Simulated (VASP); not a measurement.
Write the native input for VASP 6.6.1 that does the following.

```yaml
Task: relaxation of the atoms
Functional: PBE
Potentials_or_basis: VASP PAW PBE potentials, release 64 (B, N)
Cutoff: 520 eV
k_mesh: 1 × 1 × 1
Occupations: fermi-dirac, width 0.01 eV
Spin: collinear spin
Fixed_moment: 1 μB
Dipole_correction: no
Further_INCAR_settings: LREAL = Auto; ALGO = Normal; EDIFF = 1e-07; IBRION = 2; EDIFFG = -0.02; NSW = 90
```

The structure of B16N15 (a cell with a defect) lies in POSCAR:

```
B16N15
1.0
   -3.6241103800      3.6241103800     -3.6241103800
    3.6241103800      3.6241103800      3.6241103800
    3.6241103800     -3.6241103800     -3.6241103800
B N
16 15
Direct
    0.0000000000      0.0000000000      0.0000000000
    0.0000000000      0.2500000000      0.7500000000
    0.0000000000      0.5000000000      0.5000000000
    0.0000000000      0.7500000000      0.2500000000
    0.2500000000      0.0000000000      0.7500000000
    0.2500000000      0.2500000000      0.5000000000
    0.2500000000      0.5000000000      0.2500000000
    0.2500000000      0.7500000000      0.0000000000
    0.5000000000      0.0000000000      0.5000000000
    0.5000000000      0.2500000000      0.2500000000
    0.5000000000      0.5000000000      0.0000000000
    0.5000000000      0.7500000000      0.7500000000
    0.7500000000      0.0000000000      0.2500000000
    0.7500000000      0.2500000000      0.0000000000
    0.7500000000      0.5000000000      0.7500000000
    0.7500000000      0.7500000000      0.5000000000
    0.0000000000      0.0000000000      0.2500000000
    0.0000000000      0.2500000000      0.0000000000
    0.0000000000      0.5000000000      0.7500000000
    0.0000000000      0.7500000000      0.5000000000
    0.2500000000      0.0000000000      0.0000000000
    0.2500000000      0.2500000000      0.7500000000
    0.2500000000      0.5000000000      0.5000000000
    0.2500000000      0.7500000000      0.2500000000
    0.5000000000      0.0000000000      0.7500000000
    0.5000000000      0.5000000000      0.2500000000
    0.5000000000      0.7500000000      0.0000000000
    0.7500000000      0.0000000000      0.5000000000
    0.7500000000      0.2500000000      0.2500000000
    0.7500000000      0.5000000000      0.0000000000
    0.7500000000      0.7500000000      0.7500000000
```

These files were run (other wordings do the same):

INCAR

```
SYSTEM = B16N15
PREC = Accurate
ENCUT = 520
EDIFF = 1E-7
ISMEAR = -1
SIGMA = 0.01
LREAL = Auto
LASPH = .TRUE.
NELM = 200
ALGO = Normal
ISIF = 2
LWAVE = .FALSE.
LCHARG = .FALSE.
ISPIN = 2
MAGMOM = 0.01 0.01 0.01 0.01 0.01 0 0.01 0.01 0 0 0.01 0.01 0.01 0.01 0 0.01 0 -0.01 0 -0.01 0.03 0 0.03 0 0 0 -0.01 0.03 0 0.03 0
LORBIT = 11
NUPDOWN = 1.0
GGA = PE
IBRION = 2
NSW = 90
EDIFFG = -0.02
GGA_COMPAT = .FALSE.
NELMIN = 4
```

KPOINTS

```
Automatic mesh
0
G
  1 1 1
  0 0 0
```

Potentials or basis: VASP PAW PBE potentials, release 64 (B, N).

Run with:

```bash
$ cat potpaw_PBE.64/B/POTCAR potpaw_PBE.64/N/POTCAR > POTCAR
$ mpirun -np 1 vasp_gam > vasp.out
```

It gave:

* Energy gained by relaxing: 23.7 meV/atom
* Ionic steps: 19
* Pressure after relaxing: 0.7 GPa
* Largest force after relaxing: 0.008 eV/Å
* Net moment: 1.00 μB per cell
* Site moments: B +0.02, +0.01 (each value once); N -0.00, -0.01, +0.03 (each value once) μB
* Valence electrons inside the program's atomic spheres: B 2.00, 2.01, 1.97 (each value once); N 3.98, 3.99, 3.95 (each value once)

Caveat: the k points lie up to 1.23 Å⁻¹ apart, too coarse for converged energies, forces and pressures; the total moment is fixed, so each spin has its own Fermi level and the state may be an excited one.

Run time: 33 min on 1 thread of Oxide Virtual Turin-like Processor (shared host), peak memory 0.36 GiB.
